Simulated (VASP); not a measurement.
# Sr (P6_3/mmc) in VASP: notebook, part 2 of 2

VASP 6.6.1. The steps go on from the part before.

### Step 4. Single point, PBEsol (biaxial strain in the a-b plane: -2.0 %, then relaxed in part)

File INCAR:

```
SYSTEM = Sr
PREC = Accurate ; ENCUT = 520
EDIFF = 1E-6 ; ISMEAR = 0
SIGMA = 0.1 ; LREAL = .False.
LASPH = .True. ; NELM = 60
ALGO = Fast ; ISIF = 2
LWAVE = .False. ; LCHARG = .True.
GGA = PS ; LELF = .True.
LVHAR = .True. ; NBANDS = 17
```

File KPOINTS:

```
Automatic mesh
0
Gamma
  12 12 8
  0 0 0
```

File POSCAR:

```
Sr
1.0
    4.1106466250      0.0000000000      0.0000000000
   -2.0553233125      3.5599244032      0.0000000000
    0.0000000000      0.0000000000      6.9141237936
Sr
2
Direct
    0.3333333333      0.6666666667      0.2500000000
    0.6666666667      0.3333333333      0.7500000000
```

Run with:

```
cat potpaw_PBE.64/Sr_sv/POTCAR > POTCAR
mpirun -np 1 vasp_std > vasp.out
```

Run time: 91 s. Hardware: 1 thread of AMD EPYC 9R45 (Zen 5), shared host; peak memory 0.28 GiB.

Results (log left out):

| Item | Value |
| --- | --- |
| Free energy | -3.6678 eV |
| Pressure | 0.5 GPa |
| Band gap on the k mesh | zero (bands 10 and 11 overlap by 0.19 eV) |

Stress tensor (GPa, compression positive):
```
0.67 0.00 0.00
0.00 0.67 0.00
0.00 0.00 0.01
```

Levels at points of the mesh, in eV from the Fermi level:
```
           k point  band 6  band 7  band 8  band 9  band 10  band 11  band 12  band 13  band 14  band 15
(0.00, 0.00, 0.00)  -18.26  -18.26  -18.26   -3.79    -1.28     0.07     2.22     2.41     2.41     2.82
(0.50, 0.00, 0.00)  -18.35  -18.31  -18.30   -1.10    -0.50    -0.02     0.26     1.33     1.93     2.36
(0.00, 0.00, 0.50)  -18.27  -18.27  -18.27   -2.82    -2.82     1.20     1.20     2.43     2.43     2.43
(0.50, 0.00, 0.50)  -18.33  -18.33  -18.33   -0.87    -0.87     0.35     0.35     1.33     1.33     3.22
```

Caveat: the cell differs from its parent crystal (biaxial strain in the a-b plane: -2.0 %, then relaxed in part); the PAW data sets were made with another functional, which shifts forces and pressure a little.

### Step 5. Single point, PBEsol (biaxial strain in the a-b plane: -2.0 %)

File INCAR:

```
SYSTEM = Sr
  ALGO = Fast
  EDIFF = 1E-6
  ENCUT = 520
  GGA = PS
  ISIF = 2
  ISMEAR = 0
  LASPH = .True.
  LCHARG = .False.
  LREAL = .False.
  LWAVE = .False.
  NBANDS = 17
  NELM = 80
  PREC = Accurate
  SIGMA = 0.1
```

File KPOINTS:

```
k-points
0
Gamma
  12 12 8
  0 0 0
```

Changes to POSCAR since step 4:

```diff
@@ -4,3 +4,3 @@
    -2.0553233125      3.5599244032      0.0000000000
-    0.0000000000      0.0000000000      6.9141237936
+    0.0000000000      0.0000000000      6.9610675962
 Sr
```

Run with:

```
cat potpaw_PBE.64/Sr_sv/POTCAR > POTCAR
mpirun -np 1 vasp_std > vasp.out
```

Wall time 88 s (1 thread of AMD EPYC 9R45 (Zen 5), shared host); peak memory 0.28 GiB.

Results (log left out):

```
Free energy            : -3.6674 eV
Pressure               : 0.4 GPa
Band gap on the k mesh : zero (bands 10 and 11 overlap by 0.20 eV)
```

Stress tensor (GPa, compression positive):
```
 0.64  0.00  0.00
 0.00  0.64  0.00
 0.00  0.00 -0.18
```

Levels at points of the mesh, in eV from the Fermi level:
| k point | band 7 | band 8 | band 9 | band 10 | band 11 | band 12 | band 13 | band 14 |
| --- | --- | --- | --- | --- | --- | --- | --- | --- |
| (0.00, 0.00, 0.00) | -18.27 | -18.27 | -3.78 | -1.29 | 0.04 | 2.18 | 2.42 | 2.42 |
| (0.50, 0.00, 0.00) | -18.32 | -18.31 | -1.09 | -0.49 | -0.02 | 0.27 | 1.32 | 1.90 |
| (0.00, 0.00, 0.50) | -18.28 | -18.28 | -2.82 | -2.82 | 1.18 | 1.18 | 2.44 | 2.44 |
| (0.50, 0.00, 0.50) | -18.34 | -18.34 | -0.86 | -0.86 | 0.34 | 0.34 | 1.32 | 1.32 |

Caveat: the cell differs from its parent crystal (biaxial strain in the a-b plane: -2.0 %); the PAW data sets were made with another functional, which shifts forces and pressure a little.

### Step 6. Single point, PBEsol (biaxial strain in the a-b plane: -1.0 %, then relaxed in part)

File INCAR:

```
SYSTEM = Sr
  PREC = Accurate
  ENCUT = 520
  EDIFF = 1E-6
  ISMEAR = 0
  SIGMA = 0.1
  LREAL = .FALSE.
  LASPH = .TRUE.
  NELM = 60
  ALGO = Fast
  ISIF = 2
  LWAVE = .FALSE.
  LCHARG = .FALSE.
  GGA = PS
  NBANDS = 17
```

File KPOINTS:

```
Automatic mesh
0
G
  12 12 8
  0 0 0
```

File POSCAR:

```
Sr
1.0
    4.1525919987      0.0000000000      0.0000000000
   -2.0762959994      3.5962501624      0.0000000000
    0.0000000000      0.0000000000      6.8932209693
Sr
2
Direct
    0.3333333333      0.6666666667      0.2500000000
    0.6666666667      0.3333333333      0.7500000000
```

Potentials or basis: VASP PAW PBE potentials, release 64 (Sr_sv).

Run with:

```
cat potpaw_PBE.64/Sr_sv/POTCAR > POTCAR
mpirun -np 1 vasp_std > vasp.out
```

Run time: 90 s. Hardware: 1 thread of AMD EPYC 9R45 (Zen 5), shared host; peak memory 0.28 GiB.

The run converged. Its results:

```
Free energy            : -3.6743 eV
Pressure               : 0.2 GPa
Band gap on the k mesh : zero (bands 10 and 11 overlap by 0.20 eV)
```

Stress tensor (GPa, compression positive):
```
0.34 0.00 0.00
0.00 0.34 0.00
0.00 0.00 0.01
```

Levels at points of the mesh, in eV from the Fermi level:
| k point | band 8 | band 9 | band 10 | band 11 | band 12 | band 13 |
| --- | --- | --- | --- | --- | --- | --- |
| (0.00, 0.00, 0.00) | -18.30 | -3.78 | -1.24 | 0.09 | 2.27 | 2.37 |
| (0.50, 0.00, 0.00) | -18.34 | -1.13 | -0.52 | -0.01 | 0.23 | 1.33 |
| (0.00, 0.00, 0.50) | -18.32 | -2.80 | -2.80 | 1.23 | 1.23 | 2.37 |
| (0.50, 0.00, 0.50) | -18.37 | -0.87 | -0.87 | 0.31 | 0.31 | 1.33 |

Caveat: the cell differs from its parent crystal (biaxial strain in the a-b plane: -1.0 %, then relaxed in part); the PAW data sets were made with another functional, which shifts forces and pressure a little.

### Step 7. The runs side by side

```csv
cell,gap on the mesh (eV),pressure (GPa)
"a = 4.069, b = 4.069, c = 6.934 Å, angles 90.0, 90.0, 120.0°, 2 atoms",none,0.7
"a = 4.069, b = 4.069, c = 7.002 Å, angles 90.0, 90.0, 120.0°, 2 atoms",none,0.6
"a = 4.111, b = 4.111, c = 6.914 Å, angles 90.0, 90.0, 120.0°, 2 atoms",none,0.5
"a = 4.111, b = 4.111, c = 6.961 Å, angles 90.0, 90.0, 120.0°, 2 atoms",none,0.4
"a = 4.153, b = 4.153, c = 6.893 Å, angles 90.0, 90.0, 120.0°, 2 atoms",none,0.2
```

Alike in all rows: task single point; level PBEsol; potentials or basis VASP PAW PBE potentials, release 64 (Sr_sv); no spin polarisation; k mesh 12 × 12 × 8; cutoff (eV) 520; smearing gaussian 0.1 eV.

Caveats: the PAW data sets were made with another functional, which shifts forces and pressure a little.

Absolute energies hang on the potentials; compare differences alone.
